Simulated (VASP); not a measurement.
Set up this calculation in VASP 6.6.1, as the native input.

| Item | Value |
| --- | --- |
| Task | single point |
| Functional | PBE |
| Potentials or basis | VASP PAW PBE potentials, release 64 (Li_sv, S) |
| Cutoff | 750 eV |
| k mesh | 5 × 5 × 5 |
| Occupations | fermi-dirac, width 0.05 eV |
| Spin | no spin polarisation |
| Dipole correction | no |
| Further INCAR settings | ALGO = Normal; EDIFF = 1e-06; NBANDS = 13 |

The structure of Li2S lies in POSCAR:

```
Li2S
1.0
    0.0000000000      2.8530286369      2.8530286369
    2.8530286369      0.0000000000      2.8530286369
    2.8530286369      2.8530286369      0.0000000000
Li S
2 1
Direct
    0.2500000000      0.2500000000      0.2500000000
    0.7500000000      0.7500000000      0.7500000000
    0.0000000000      0.0000000000      0.0000000000
```

The input as run:

INCAR

```
PREC = Accurate
ENCUT = 750
EDIFF = 1E-6
ISMEAR = -1
SIGMA = 0.05
LREAL = False
LASPH = True
NELM = 120
ALGO = Normal
ISIF = 2
LWAVE = False
LCHARG = False
GGA = PE
NBANDS = 13
GGA_COMPAT = False
```

KPOINTS

```
Automatic mesh
0
Gamma
  5 5 5
```

Potentials or basis: VASP PAW PBE potentials, release 64 (Li_sv, S).

Launch:

```console
$ cat potpaw_PBE.64/Li_sv/POTCAR potpaw_PBE.64/S/POTCAR > POTCAR
$ mpirun -np 1 vasp_std > vasp.out
```

Results of the run:

- Pressure: -0.1 GPa
- Band gap on the k mesh: 3.68 eV (least direct gap 4.25 eV)

Caveat: an odd mesh through Γ misses points on the zone boundary, where band edges can lie.

It took 11 s on 1 thread of Intel(R) Xeon(R) Platinum 8259CL CPU @ 2.50GHz (Skylake/Cascade Lake) (shared host), peak memory 0.19 GiB.
